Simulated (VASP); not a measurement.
# ZnO (P6_3mc) in VASP: further runs

ZnO is run at these levels: PBE; tasks: single point.

All numbers are computed with VASP 6.6.1; they aren't measurements. Logs are shortened: lines on timing, memory, paths and dates and some standing lists are left out, and cuts for length are marked.

## Step 1: The cell of the first run

It takes space group P6_3mc (No. 186, hexagonal). The conventional cell has a = 3.306 Å, b = 3.306 Å, c = 5.338 Å, α = 90.00°, β = 90.00°, γ = 120.00°. Zn (site symmetry 3m) has 4 O at 2.02 Å within 2.7 Å. Within 2.7 Å of O (site symmetry 3m) lie 4 Zn at 2.02 Å.

## Step 2: Single point, PBE

INCAR

```
SYSTEM = ZnO
PREC = Accurate
ENCUT = 520
EDIFF = 1E-6
ISMEAR = 0
SIGMA = 0.02
LREAL = .FALSE.
LASPH = .TRUE.
NELM = 80
ALGO = Normal
ISIF = 2
LWAVE = .FALSE.
LCHARG = .FALSE.
GGA = PE
NBANDS = 26
```

KPOINTS

```
Automatic mesh
0
G
  12 12 6
  0 0 0
```

POSCAR

```
ZnO
1.0
    3.3064633704      0.0000000000      0.0000000000
   -1.6532316852      2.8634812755      0.0000000000
    0.0000000000      0.0000000000      5.3379627954
Zn O
2 2
Direct
    0.6666666667      0.3333333333      0.5006134490
    0.3333333333      0.6666666667      0.0006134490
    0.6666666667      0.3333333333      0.8796965510
    0.3333333333      0.6666666667      0.3796965510
```

Potentials or basis: VASP PAW PBE potentials, release 64 (Zn, O).

The run is started by

```console
cat potpaw_PBE.64/Zn/POTCAR potpaw_PBE.64/O/POTCAR > POTCAR
mpirun -np 1 vasp_std > vasp.out
```

OUTCAR:

```text
SYSTEM = ZnO
   PREC = Accurate
   ENCUT = 520
   EDIFF = 1E-6
   ISMEAR = 0
   LREAL = .FALSE.
   LASPH = .TRUE.
   NELM = 80
   ISIF = 2
   GGA = PE

 ion  position               nearest neighbor table
   1  0.667  0.333  0.501-   4 2.02   4 2.02   4 2.02   3 2.02
   2  0.333  0.667  0.001-   3 2.02   3 2.02   3 2.02   4 2.02
   3  0.667  0.333  0.880-   2 2.02   2 2.02   2 2.02   1 2.02
   4  0.333  0.667  0.380-   1 2.02   1 2.02   1 2.02   2 2.02

  LATTYP: Found a hexagonal cell.
 ALAT       =     3.3064633704
 C/A-ratio  =     1.6144025194

  Lattice vectors:

 A1 = (   3.3064633704,   0.0000000000,   0.0000000000)
 A2 = (  -1.6532316852,   2.8634812755,   0.0000000000)
 A3 = (   0.0000000000,   0.0000000000,   5.3379627954)

Analysis of symmetry for initial positions (statically):
=====================================================================
 Subroutine PRICEL returns:
 Original cell was already a primitive cell.

 Routine SETGRP: Setting up the symmetry group for a
 hexagonal supercell.

 Subroutine GETGRP returns: Found 12 space group operations
 (whereof  6 operations were pure point group operations)
 out of a pool of 24 trial point group operations.

The static configuration has the point symmetry C_3v.
 The point group associated with its full space group is C_6v.

Analysis of symmetry for dynamics (positions and initial velocities):
=====================================================================
 Subroutine PRICEL returns:
 Original cell was already a primitive cell.

 Routine SETGRP: Setting up the symmetry group for a
 hexagonal supercell.

 Subroutine GETGRP returns: Found 12 space group operations
 (whereof  6 operations were pure point group operations)
 out of a pool of 24 trial point group operations.

The dynamic configuration has the point symmetry C_3v.
 The point group associated with its full space group is C_6v.

 Subroutine INISYM returns: Found 12 space group operations
 (whereof  6 operations are pure point group operations),
 and found     1 'primitive' translations

----------------------------------------------------------------------------------------

                                     Primitive cell

  volume of cell :      50.5398

  direct lattice vectors                    reciprocal lattice vectors
     3.306463370  0.000000000  0.000000000     0.302437949  0.174612631  0.000000000
    -1.653231685  2.863481275  0.000000000     0.000000000  0.349225262  0.000000000
     0.000000000  0.000000000  5.337962795     0.000000000  0.000000000  0.187337387

  length of vectors
     3.306463370  3.306463370  5.337962795     0.349225262  0.349225262  0.187337387

  position of ions in fractional coordinates (direct lattice)
     0.666666667  0.333333333  0.500613449
     0.333333333  0.666666667  0.000613449
     0.666666667  0.333333333  0.879696551
     0.333333333  0.666666667  0.379696551

  ion indices of the primitive-cell ions
   primitive index   ion index
                 1           1
                 2           2
                 3           3
                 4           4

----------------------------------------------------------------------------------------

 KPOINTS: Automatic mesh

Automatic generation of k-mesh.
 Grid dimensions read from file:
 generate k-points for:   12   12    6

 Generating k-lattice:

  Cartesian coordinates                     Fractional coordinates (reciprocal lattice)
     0.025203162  0.014551053  0.000000000     0.083333333  0.000000000  0.000000000
     0.000000000  0.029102105  0.000000000     0.000000000  0.083333333  0.000000000
     0.000000000  0.000000000  0.031222898     0.000000000  0.000000000  0.166666667

  Length of vectors
     0.029102105  0.029102105  0.031222898

  Shift w.r.t. Gamma in fractional coordinates (k-lattice)
     0.000000000  0.000000000  0.000000000

 Subroutine IBZKPT returns following result:
 ===========================================

 Found     76 irreducible k-points:

 Following reciprocal coordinates:
            Coordinates               Weight
  0.000000  0.000000  0.000000      1.000000
  0.083333 -0.000000  0.000000      6.000000
  0.166667  0.000000  0.000000      6.000000
  0.250000 -0.000000  0.000000      6.000000
  0.333333 -0.000000  0.000000      6.000000
  0.416667  0.000000  0.000000      6.000000
[... 16 lines left out ...]
  0.250000 -0.000000  0.166667     12.000000
  0.333333 -0.000000  0.166667     12.000000
 [... further k-points ...]
   k-points           NKPTS =     76   k-points in BZ     NKDIM =     76   number of bands    NBANDS=     26
   number of dos      NEDOS =    301   number of ions     NIONS =      4
   total plane-waves  NPLWV =  31360
   dimension x,y,z NGX =    28 NGY =   28 NGZ =   40
   dimension x,y,z NGXF=    56 NGYF=   56 NGZF=   80
   ions per type =               2   2
   NGX,Y,Z   is equivalent  to a cutoff of  14.08, 14.08, 12.46 a.u.
   NGXF,Y,Z  is equivalent  to a cutoff of  28.16, 28.16, 24.92 a.u.
 SYSTEM =  ZnO
   PREC   = accura    normal or accurate (medium, high low for compatibility)
   ISTART =      0    job   : 0-new  1-cont  2-samecut
   ICHARG =      2    charge: 1-file 2-atom 10-const
   ISPIN  =      1    spin polarized calculation?
   LNONCOLLINEAR =      F non collinear calculations
   LSORBIT =      F    spin-orbit coupling
   LASPH  =      T    aspherical Exc in radial PAW
   ENCUT  =  520.0 eV  38.22 Ry    6.18 a.u.   6.15  6.15  9.93*2*pi/ulx,y,z
   NELM   =     80;   NELMIN=  2; NELMDL= -5     # of ELM steps
   EDIFF  = 0.1E-05   stopping-criterion for ELM
   LREAL  =      F    real-space projection
   EDIFFG = 0.1E-04   stopping-criterion for IOM
   NSW    =      0    number of steps for IOM
   IBRION =     -1    ionic relax: 0-MD 1-quasi-New 2-CG
   NFREE  =      0    steps in history (QN), initial steepest desc. (CG)
   ISIF   =      2    stress and relaxation
   ISYM   =      2    0-nonsym 1-usesym 2-fastsym
   POTIM  = 0.5000    time-step for ionic-motion
   TEBEG  =    0.0;   TEEND  =   0.0 temperature during run
   PSTRESS=    0.0 pullay stress
   NELECT =      36.0000    total number of electrons
   NUPDOWN=      -1.0000    fix difference up-down
   EMIN   =  10.00;   EMAX   =-10.00  energy-range for DOS
   EFERMI =   0.00;   METHOD = LEGACY
   ISMEAR =     0;   SIGMA  =   0.02  broadening in eV -4-tet -1-fermi 0-gaus
   EFERMI_NEDOS =   21; number of points for ismear=-14 and -15
   IALGO  =     38    algorithm
   IMIX   =      4    mixing-type and parameters
     AMIX     =   0.40;   BMIX     =  1.00
     AMIX_MAG =   1.60;   BMIX_MAG =  1.00
  volume/ion in A,a.u.               =      12.63        85.26
  Fermi-wavevector in a.u.,A,eV,Ry     =   1.462058  2.762888 29.083980  2.137612
  Thomas-Fermi vector in A             =   2.578316
   LORBIT       =      0    0 simple, 1 ext, 2 COOP (PROOUT), +10 PAW based schemes
   GGA     = PE    functional components
   LHFCALC =     F    Hartree Fock is set to
   AEXX    =    0.0000 exact exchange contribution
   IVDW    =     0    specifies the selected vdW correction
   LEPSILON=     F    determine dielectric tensor
   LRPA    =     F    only Hartree local field effects (RPA)
 non-spin polarized calculation
 Gauss-broadening in eV      SIGMA  =   0.02
  energy-cutoff  :      520.00
  volume of cell :       50.54
 maximum number of plane-waves:      1387
 NGX is ok and might be reduce to    28
   NGX = 13   NGY = 13   NGZ = 19

 number of electron      36.0000030 magnetization

 Free energy of the ion-electron system (eV)
  ---------------------------------------------------
  ext. energy  EPLUGINS =         0.00000000
  ---------------------------------------------------
  free energy    TOTEN  =       -17.85674284 eV

  energy without entropy =      -17.85674284  energy(sigma->0) =      -17.85674284

 E-fermi :   0.7965     XC(G=0): -10.5958

 val. band max:        0.6833815880   @ k =   0.0000   0.0000   0.0000
 cond. band min:       1.3739175754   @ k =   0.0000   0.0000   0.0000
 fundamental gap:      0.6905359874
 Fermi energy:         0.7964734246

 k-point     1 :       0.0000    0.0000    0.0000
  band No.  band energies     occupation
      1     -16.9486      2.00000
      2     -16.3167      2.00000
      3      -4.7490      2.00000
      4      -4.7490      2.00000
      5      -4.7124      2.00000
      6      -4.5748      2.00000
[... 18 lines left out ...]
     25      14.4472      0.00000
     26      14.4472      0.00000

 k-point     2 :       0.0833   -0.0000    0.0000
  band No.  band energies     occupation
      1     -16.9143      2.00000
      2     -16.3012      2.00000
      3      -4.7853      2.00000
      4      -4.7287      2.00000
      5      -4.6889      2.00000
      6      -4.5782      2.00000
[... 18 lines left out ...]
     25      14.3779      0.00000
     26      14.5274      0.00000

 k-point     3 :       0.1667    0.0000    0.0000
  band No.  band energies     occupation
      1     -16.8186      2.00000
      2     -16.2607      2.00000
      3      -4.8666      2.00000
      4      -4.6753      2.00000
      5      -4.6521      2.00000
      6      -4.5668      2.00000
[... 18 lines left out ...]
     25      14.3552      0.00000
     26      14.6071      0.00000

 k-point     4 :       0.2500   -0.0000    0.0000
  band No.  band energies     occupation
      1     -16.6801      2.00000
      2     -16.2093      2.00000
      3      -4.9467      2.00000
      4      -4.6531      2.00000
      5      -4.6103      2.00000
      6      -4.4848      2.00000
[... 18 lines left out ...]
     25      13.6959      0.00000
     26      14.4792      0.00000
[... 496 lines left out ...]
      1     -16.7822      2.00000
      2     -16.2990      2.00000
      3      -4.8918      2.00000
      4      -4.7023      2.00000
      5      -4.6662      2.00000
      6      -4.6073      2.00000
[... 18 lines left out ...]
     25      13.5806      0.00000
     26      14.4220      0.00000

 k-point    23 :       0.2500   -0.0000    0.1667
  band No.  band energies     occupation
      1     -16.6487      2.00000
      2     -16.2409      2.00000
      3      -4.9717      2.00000
      4      -4.7226      2.00000
      5      -4.5970      2.00000
      6      -4.5074      2.00000
[... 18 lines left out ...]
     25      13.6998      0.00000
     26      14.3604      0.00000

 k-point    24 :       0.3333   -0.0000    0.1667
  band No.  band energies     occupation
      1     -16.5033      2.00000
      2     -16.1904      2.00000
      3      -5.0044      2.00000
      4      -4.7435      2.00000
      5      -4.5388      2.00000
      6      -4.3778      2.00000
[... 18 lines left out ...]
     25      13.7709      0.00000
     26      14.2975      0.00000

 [... further k-points ...]
[... 5 lines left out ...]
  --------------------------------------------------------------------------------------
  -------------------------------------------------------------------------------------
  Total       -0.6947593     -0.6947593     -0.6986788      0.0000000      0.0000000      0.0000000
  in kB      -22.0247697    -22.0247697    -22.1490213      0.0000000      0.0000000      0.0000000
  external PRESSURE =     -22.0661869 kB  Pullay stress =       0.0000000 kB

 VOLUME and BASIS-vectors are now :
 -----------------------------------------------------------------------------
  energy-cutoff  :      520.00
  volume of cell :       50.54
      direct lattice vectors                 reciprocal lattice vectors
     3.306463370  0.000000000  0.000000000     0.302437949  0.174612631  0.000000000
    -1.653231685  2.863481275  0.000000000     0.000000000  0.349225262  0.000000000
     0.000000000  0.000000000  5.337962795     0.000000000  0.000000000  0.187337387

 POSITION                                       TOTAL-FORCE (eV/Angst)
 -----------------------------------------------------------------------------------
      1.65323      0.95449      2.67226         0.000000      0.000000      0.000717
     -0.00000      1.90899      0.00327         0.000000     -0.000000      0.000717
      1.65323      0.95449      4.69579        -0.000000      0.000000     -0.000717
     -0.00000      1.90899      2.02681        -0.000000      0.000000     -0.000717
 -----------------------------------------------------------------------------------
    total drift:                                0.000000      0.000000     -0.001921

  FREE ENERGIE OF THE ION-ELECTRON SYSTEM (eV)
  ---------------------------------------------------
  free  energy   TOTEN  =       -17.8567428415 eV

  energy  without entropy=      -17.8567428415  energy(sigma->0) =      -17.85674284
```

Wall time 2.4 min (1 thread of Intel Xeon Platinum 8488C (Sapphire Rapids), shared host); peak memory 0.22 GiB.

Results:

```
Free energy            : -17.8567 eV
Pressure               : -2.2 GPa
Band gap on the k mesh : 0.69 eV, direct
```

Expect the measured gap to be larger: semilocal functionals such as PBE lack the derivative discontinuity.

## Step 3: Single point, PBE

INCAR

```
PREC = Accurate
ENCUT = 520
EDIFF = 1E-6
ISMEAR = 0
SIGMA = 0.02
LREAL = F
LASPH = T
NELM = 60
ALGO = Normal
ISIF = 2
LWAVE = F
LCHARG = T
GGA = PE
LELF = T
LVHAR = T
NBANDS = 26
```

KPOINTS

```
regular mesh
0
Gamma
  12 12 6
```

POSCAR is that of step 2.

Potentials or basis: VASP PAW PBE potentials, release 64 (Zn, O).

The run is started by

```console
cat potpaw_PBE.64/Zn/POTCAR potpaw_PBE.64/O/POTCAR > POTCAR
mpirun -np 1 vasp_std > vasp.out
```

Wall time 1.9 min (1 thread of Intel Xeon Platinum 8488C (Sapphire Rapids), shared host); peak memory 0.22 GiB.

The run converged. Its results:

- Free energy: -17.8567 eV
- Pressure: -2.2 GPa
- Band gap on the k mesh: 0.69 eV, direct

Levels at points of the mesh, in eV from the valence-band top:
| k point | band 14 | band 15 | band 16 | band 17 | band 18 | band 19 | band 20 | band 21 | band 22 | band 23 |
| --- | --- | --- | --- | --- | --- | --- | --- | --- | --- | --- |
| (0.00, 0.00, 0.00) | -0.73 | -0.73 | -0.07 | 0.00 | 0.00 | 0.69 | 5.00 | 7.99 | 12.60 | 12.60 |
| (0.50, 0.00, 0.00) | -3.36 | -2.65 | -2.06 | -1.19 | -0.76 | 5.52 | 6.79 | 7.49 | 8.09 | 10.28 |
| (0.00, 0.00, 0.50) | -2.21 | -0.36 | -0.36 | -0.36 | -0.36 | 3.30 | 3.30 | 9.81 | 9.81 | 12.88 |
| (0.50, 0.00, 0.50) | -3.64 | -1.38 | -1.38 | -1.27 | -1.27 | 5.59 | 5.59 | 8.09 | 8.09 | 11.05 |

## Step 4: Single point, PBE

INCAR

```
  PREC = Accurate
  ENCUT = 520
  EDIFF = 1E-6
  ISMEAR = 0
  SIGMA = 0.01
  LREAL = Auto
  LASPH = T
  NELM = 100
  ALGO = Normal
  ISIF = 2
  LWAVE = F
  LCHARG = F
  GGA = PE
  NBANDS = 246
```

KPOINTS

```
Automatic mesh
0
Gamma
  2 2 2
  0.5 0.5 0.5
```

POSCAR

```
ZnO
1.0
    3.2793874435     -5.6800656700      5.2931776219
    3.2793874436      5.6800656699      5.2931776219
   -6.5587748871      0.0000000001      5.2931776219
Zn O
24 24
Direct
    0.6668673996      0.3335340663      0.5002007329
    0.0002007329      0.6668673996      0.8335340663
    0.3335340663      0.5002007329      0.6668673996
    0.8335340663      0.5002007329      0.1668673996
    0.1668673996      0.3335340663      0.0002007329
    0.5002007329      0.6668673996      0.3335340663
    0.8335340663      0.0002007329      0.6668673996
    0.1668673996      0.8335340663      0.5002007329
    0.5002007329      0.1668673996      0.8335340663
    0.6668673996      0.8335340663      0.0002007329
    0.0002007329      0.1668673996      0.3335340663
    0.3335340663      0.0002007329      0.1668673996
    0.3335340663      0.1668673996      0.5002007329
    0.6668673996      0.5002007329      0.8335340663
    0.0002007329      0.3335340663      0.6668673996
    0.5002007329      0.3335340663      0.1668673996
    0.8335340663      0.1668673996      0.0002007329
    0.1668673996      0.5002007329      0.3335340663
    0.5002007329      0.8335340663      0.6668673996
    0.8335340663      0.6668673996      0.5002007329
    0.1668673996      0.0002007329      0.8335340663
    0.3335340663      0.6668673996      0.0002007329
    0.6668673996      0.0002007329      0.3335340663
    0.0002007329      0.8335340663      0.1668673996
    0.7932359337      0.4599026004      0.6265692671
    0.1265692671      0.7932359337      0.9599026004
    0.4599026004      0.6265692671      0.7932359337
    0.9599026004      0.6265692671      0.2932359337
    0.2932359337      0.4599026004      0.1265692671
    0.6265692671      0.7932359337      0.4599026004
    0.9599026004      0.1265692671      0.7932359337
    0.2932359337      0.9599026004      0.6265692671
    0.6265692671      0.2932359337      0.9599026004
    0.7932359337      0.9599026004      0.1265692671
    0.1265692671      0.2932359337      0.4599026004
    0.4599026004      0.1265692671      0.2932359337
    0.4599026004      0.2932359337      0.6265692671
    0.7932359337      0.6265692671      0.9599026004
    0.1265692671      0.4599026004      0.7932359337
    0.6265692671      0.4599026004      0.2932359337
    0.9599026004      0.2932359337      0.1265692671
    0.2932359337      0.6265692671      0.4599026004
    0.6265692671      0.9599026004      0.7932359337
    0.9599026004      0.7932359337      0.6265692671
    0.2932359337      0.1265692671      0.9599026004
    0.4599026004      0.7932359337      0.1265692671
    0.7932359337      0.1265692671      0.4599026004
    0.1265692671      0.9599026004      0.2932359337
```

The run is started by

```console
cat potpaw_PBE.64/Zn/POTCAR potpaw_PBE.64/O/POTCAR > POTCAR
mpirun -np 1 vasp_std > vasp.out
```

It took 11 min on 1 thread of Intel Xeon Platinum 8259CL at 2.50GHz (Skylake/Cascade Lake), shared host; peak memory 0.66 GiB.

The run converged. Its results:

```yaml
Free_energy: -214.3666 eV
Pressure: 0.9 GPa
Band_gap_on_the_k_mesh: 1.97 eV
```

Levels at points of the mesh, in eV from the valence-band top:
```csv
k point,band 214,band 215,band 216,band 217,band 218,band 219
"(0.25, 0.25, 0.25)",-0.48,0.00,0.00,1.97,3.88,3.88
```

A k mesh can miss the band edges. As with any semilocal functional, this PBE gap is likely too small.
